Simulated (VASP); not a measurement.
# SiRu (Pm-3m) in VASP: notebook

Aim: see how the results for SiRu move with the level of theory and the settings. Levels: r2SCAN, PBE. Tasks: single point.

Program: VASP 6.6.1. These are calculated values, not measurements. Logs are shortened: lines on timing, memory, paths and dates and some standing lists are left out, and cuts for length are marked.

**1. The cell of the first run**

Symmetry: Pm-3m, No. 221, cubic system. Conventional cell: a = 2.973 Å, b = 2.973 Å, c = 2.973 Å, α = 90.00°, β = 90.00°, γ = 90.00°. Ru (site symmetry m-3m) has 8 Si at 2.57 Å and 6 Ru at 2.97 Å within 3.4 Å. Within 3.4 Å of Si (site symmetry m-3m) lie 8 Ru at 2.57 Å and 6 Si at 2.97 Å.

**2. Single point, r2SCAN (volume scaled by 1.06)**

The input, POSCAR:

```
SiRu
1.0
    2.9733174935      0.0000000000      0.0000000000
    0.0000000000      2.9733174935      0.0000000000
    0.0000000000      0.0000000000      2.9733174935
Ru Si
1 1
Direct
    0.0000000000      0.0000000000      0.0000000000
    0.5000000000      0.5000000000      0.5000000000
```

The input, INCAR.step1:

```
SYSTEM = SiRu
ALGO = Normal
EDIFF = 1E-5
ENCUT = 550
GGA = PE
GGA_COMPAT = .FALSE.
ISMEAR = -1
LASPH = .TRUE.
LCHARG = .FALSE.
LREAL = .FALSE.
LWAVE = .TRUE.
NBANDS = 16
NELM = 120
PREC = Accurate
SIGMA = 0.05
```

The input, INCAR.step2:

```
SYSTEM = SiRu
ALGO = Normal
EDIFF = 1E-6
ENCUT = 550
GGA_COMPAT = .FALSE.
ISIF = 2
ISMEAR = -1
ISTART = 1
LASPH = .TRUE.
LCHARG = .TRUE.
LELF = .TRUE.
LMIXTAU = .TRUE.
LREAL = .FALSE.
LVHAR = .TRUE.
LWAVE = .FALSE.
METAGGA = R2SCAN
NBANDS = 16
NELM = 120
PREC = Accurate
SIGMA = 0.05
```

The input, KPOINTS:

```
k-points
0
G
  9 9 9
  0 0 0
```

Potentials or basis: VASP PAW PBE potentials, release 64 (Ru_pv, Si).

Run with:

```sh
$ cat potpaw_PBE.64/Ru_pv/POTCAR potpaw_PBE.64/Si/POTCAR > POTCAR
$ cp INCAR.step1 INCAR
$ mpirun -np 1 vasp_std > vasp.out
$ cp INCAR.step2 INCAR
$ mpirun -np 1 vasp_std > vasp.out
```

OUTCAR:

```text
SYSTEM = SiRu
   EDIFF = 1E-6
   ENCUT = 550
   ISIF = 2
   ISMEAR = -1
   ISTART = 1
   LASPH = .TRUE.
   LREAL = .FALSE.
   METAGGA = R2SCAN
   NELM = 120
   PREC = Accurate

 ion  position               nearest neighbor table
   1  0.000  0.000  0.000-   2 2.57   2 2.57   2 2.57   2 2.57   2 2.57   2 2.57   2 2.57   2 2.57

   2  0.500  0.500  0.500-   1 2.57   1 2.57   1 2.57   1 2.57   1 2.57   1 2.57   1 2.57   1 2.57

  LATTYP: Found a simple cubic cell.
 ALAT       =     2.9733174935

  Lattice vectors:

 A1 = (   2.9733174935,   0.0000000000,   0.0000000000)
 A2 = (   0.0000000000,   2.9733174935,   0.0000000000)
 A3 = (   0.0000000000,   0.0000000000,   2.9733174935)

Analysis of symmetry for initial positions (statically):
=====================================================================
 Subroutine PRICEL returns:
 Original cell was already a primitive cell.

 Routine SETGRP: Setting up the symmetry group for a
 simple cubic supercell.

 Subroutine GETGRP returns: Found 48 space group operations
 (whereof 48 operations were pure point group operations)
 out of a pool of 48 trial point group operations.

The static configuration has the point symmetry O_h .

Analysis of symmetry for dynamics (positions and initial velocities):
=====================================================================
 Subroutine PRICEL returns:
 Original cell was already a primitive cell.

 Routine SETGRP: Setting up the symmetry group for a
 simple cubic supercell.

 Subroutine GETGRP returns: Found 48 space group operations
 (whereof 48 operations were pure point group operations)
 out of a pool of 48 trial point group operations.

The dynamic configuration has the point symmetry O_h .

 Subroutine INISYM returns: Found 48 space group operations
 (whereof 48 operations are pure point group operations),
 and found     1 'primitive' translations

----------------------------------------------------------------------------------------

                                     Primitive cell

  volume of cell :      26.2860

  direct lattice vectors                    reciprocal lattice vectors
     2.973317494  0.000000000  0.000000000     0.336324662  0.000000000  0.000000000
     0.000000000  2.973317494  0.000000000     0.000000000  0.336324662  0.000000000
     0.000000000  0.000000000  2.973317494     0.000000000  0.000000000  0.336324662

  length of vectors
     2.973317494  2.973317494  2.973317494     0.336324662  0.336324662  0.336324662
[... 80 lines left out ...]
   NELM   =    120;   NELMIN=  2; NELMDL=  0     # of ELM steps
   EDIFF  = 0.1E-05   stopping-criterion for ELM
   LREAL  =      F    real-space projection
   EDIFFG = 0.1E-04   stopping-criterion for IOM
   NSW    =      0    number of steps for IOM
   IBRION =     -1    ionic relax: 0-MD 1-quasi-New 2-CG
   NFREE  =      0    steps in history (QN), initial steepest desc. (CG)
   ISIF   =      2    stress and relaxation
   ISYM   =      2    0-nonsym 1-usesym 2-fastsym
   POTIM  = 0.5000    time-step for ionic-motion
   TEBEG  =    0.0;   TEEND  =   0.0 temperature during run
   PSTRESS=    0.0 pullay stress
   NELECT =      18.0000    total number of electrons
   NUPDOWN=      -1.0000    fix difference up-down
   EMIN   =  10.00;   EMAX   =-10.00  energy-range for DOS
   EFERMI =   0.00;   METHOD = LEGACY
   ISMEAR =    -1;   SIGMA  =   0.05  broadening in eV -4-tet -1-fermi 0-gaus
   EFERMI_NEDOS =   21; number of points for ismear=-14 and -15
   IALGO  =     38    algorithm
   IMIX   =      4    mixing-type and parameters
     AMIX     =   0.40;   BMIX     =  1.00
     AMIX_MAG =   1.60;   BMIX_MAG =  1.00
  volume/ion in A,a.u.               =      13.14        88.69
  Fermi-wavevector in a.u.,A,eV,Ry     =   1.442971  2.726820 28.329593  2.082166
  Thomas-Fermi vector in A             =   2.561432
   LORBIT       =      0    0 simple, 1 ext, 2 COOP (PROOUT), +10 PAW based schemes
   METAGGA = R2SCAN    functional components
   LHFCALC =     F    Hartree Fock is set to
   AEXX    =    0.0000 exact exchange contribution
   IVDW    =     0    specifies the selected vdW correction
   LEPSILON=     F    determine dielectric tensor
   LRPA    =     F    only Hartree local field effects (RPA)
 non-spin polarized calculation
  energy-cutoff  :      550.00
  volume of cell :       26.29
 maximum number of plane-waves:       784
 NGX is ok and might be reduce to    24
   NGX = 11   NGY = 11   NGZ = 11

 number of electron      17.9999996 magnetization

 Free energy of the ion-electron system (eV)
  ---------------------------------------------------
  ext. energy  EPLUGINS =         0.00000000
  ---------------------------------------------------
  free energy    TOTEN  =       -35.41210929 eV

  energy without entropy =      -35.40936758  energy(sigma->0) =      -35.41073843

 E-fermi :  12.5189     XC(G=0): -14.0325

 val. band max:       12.4856624643   @ k =   0.4444   0.4444   0.3333
 cond. band min:      12.6854473941   @ k =   0.4444   0.4444   0.4444
 fundamental gap:      0.1997849298
 Fermi energy:        12.5189075701

 k-point     1 :       0.0000    0.0000    0.0000
  band No.  band energies     occupation
      1     -31.7657      2.00000
      2     -31.7657      2.00000
      3     -31.7657      2.00000
      4      -1.0246      2.00000
      5       7.5095      2.00000
      6       7.5095      2.00000
[... 433 lines left out ...]
      3     -31.7547      2.00000
      4       2.9435      2.00000
      5       6.3011      2.00000
      6       7.5685      2.00000
[... 8 lines left out ...]
     15      23.7257      0.00000
     16      24.4550      0.00000

 [... further k-points ...]

------------------------ aborting loop because EDIFF is reached ----------------------------------------

  FORCE on cell =-STRESS in cart. coord.  units (eV):
  Direction    XX          YY          ZZ          XY          YZ          ZX
  --------------------------------------------------------------------------------------
  -------------------------------------------------------------------------------------
  Total       -2.2943920     -2.2943920     -2.2943920      0.0000000      0.0000000     -0.0000000
  in kB     -139.8473825   -139.8473825   -139.8473825      0.0000000      0.0000000     -0.0000000
  external PRESSURE =    -139.8473825 kB  Pullay stress =       0.0000000 kB

 VOLUME and BASIS-vectors are now :
 -----------------------------------------------------------------------------
  energy-cutoff  :      550.00
  volume of cell :       26.29
      direct lattice vectors                 reciprocal lattice vectors
     2.973317494  0.000000000  0.000000000     0.336324662  0.000000000  0.000000000
     0.000000000  2.973317494  0.000000000     0.000000000  0.336324662  0.000000000
     0.000000000  0.000000000  2.973317494     0.000000000  0.000000000  0.336324662

 POSITION                                       TOTAL-FORCE (eV/Angst)
 -----------------------------------------------------------------------------------
      0.00000      0.00000      0.00000         0.000000      0.000000      0.000000
      1.48666      1.48666      1.48666         0.000000      0.000000      0.000000
 -----------------------------------------------------------------------------------
    total drift:                                0.000000      0.000000      0.000000

  FREE ENERGIE OF THE ION-ELECTRON SYSTEM (eV)
  ---------------------------------------------------
  free  energy   TOTEN  =       -35.4121092883 eV

  energy  without entropy=      -35.4093675759  energy(sigma->0) =      -35.41073843
```

OUTCAR.step1:

```text
SYSTEM = SiRu
   EDIFF = 1E-5
   ENCUT = 550
   GGA = PE
   ISMEAR = -1
   LASPH = .TRUE.
   LREAL = .FALSE.
[... 677 lines left out ...]
      0.00000      0.00000      0.00000         0.000000      0.000000      0.000000
      1.48666      1.48666      1.48666         0.000000      0.000000      0.000000
 -----------------------------------------------------------------------------------
    total drift:                                0.000000      0.000000      0.000000

  FREE ENERGIE OF THE ION-ELECTRON SYSTEM (eV)
  ---------------------------------------------------
  free  energy   TOTEN  =       -15.8765476933 eV

  energy  without entropy=      -15.8731717916  energy(sigma->0) =      -15.87485974
```

Wall time 72 s (1 thread of AMD EPYC 7R43 (Zen 3), shared host); peak memory 0.11 GiB.

Results:

```
Free energy            : -35.4121 eV
Pressure               : -14.0 GPa
Band gap on the k mesh : zero (band 9 reaches 12.69 eV, above the bottom of band 10 at 12.31 eV)
```

Levels at points of the mesh, in eV from the Fermi level:
```csv
k point,band 6,band 7,band 8,band 9,band 10,band 11,band 12,band 13
"(0.00, 0.00, 0.00)",-5.01,-1.05,-1.05,-1.05,2.59,2.59,2.59,9.09
```

Caveat: the PAW data sets were made with another functional, which shifts forces and pressure a little.

[end of part 1 of 2]
